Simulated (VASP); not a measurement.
Wanted: the native input for a VASP 6.6.1 run.

```yaml
Task: relaxation of cell and atoms
Functional: PBEsol
Dispersion: D4
Potentials_or_basis: VASP PAW PBE potentials, release 64 (Zr_sv, C)
Cutoff: 600 eV
k_mesh: 10 × 10 × 10
Occupations: fermi-dirac, width 0.05 eV
Spin: no spin polarisation
Dipole_correction: no
Further_INCAR_settings: ALGO = Normal; EDIFF = 1e-07; IBRION = 2; EDIFFG = -0.01; NSW = 60; ISIF = 3
```

The structure of ZrC lies in POSCAR:

```
ZrC
1.0
    0.0000000000      2.3650000000      2.3650000000
    2.3650000000      0.0000000000      2.3650000000
    2.3650000000      2.3650000000      0.0000000000
Zr C
1 1
Direct
    0.5000000000      0.5000000000      0.5000000000
    0.0000000000      0.0000000000      0.0000000000
```

The input as run:

INCAR

```
SYSTEM = ZrC
ALGO = Normal
EDIFF = 1E-7
EDIFFG = -0.01
ENCUT = 600
GGA = PS
GGA_COMPAT = .FALSE.
IBRION = 2
ISIF = 3
ISMEAR = -1
IVDW = 13
LASPH = .TRUE.
LCHARG = .FALSE.
LREAL = .FALSE.
LWAVE = .FALSE.
NELM = 120
NELMIN = 4
NSW = 60
PREC = Accurate
SIGMA = 0.05
```

KPOINTS

```
k-points
0
G
  10 10 10
  0 0 0
```

Potentials or basis: VASP PAW PBE potentials, release 64 (Zr_sv, C).

Launch:

```bash
$ cat potpaw_PBE.64/Zr_sv/POTCAR potpaw_PBE.64/C/POTCAR > POTCAR
$ mpirun -np 1 vasp_std > vasp.out
```

It gave:

```json
{
 "Relaxed volume": "12.63 Å³/atom",
 "Relaxed cell": "a = 3.294 Å, b = 3.294 Å, c = 3.294 Å, α = 60.00°, β = 60.00°, γ = 60.00°",
 "Space group after relaxing (to 0.1 Å)": "Fm-3m (No. 225)",
 "Energy gained by relaxing": "19.4 meV/atom",
 "Ionic steps": "4",
 "Pressure after relaxing": "0.0 GPa",
 "Band gap on the k mesh": "zero (bands 8 and 9 overlap by 1.28 eV)",
 "Dispersion energy per atom": "-0.148 eV"
}
```

Caveat: the PAW data sets were made with another functional, which shifts forces and pressure a little.

It took 2 min on 1 thread of Intel Xeon 8259CL, with other jobs on the host, peak memory 0.18 GiB.
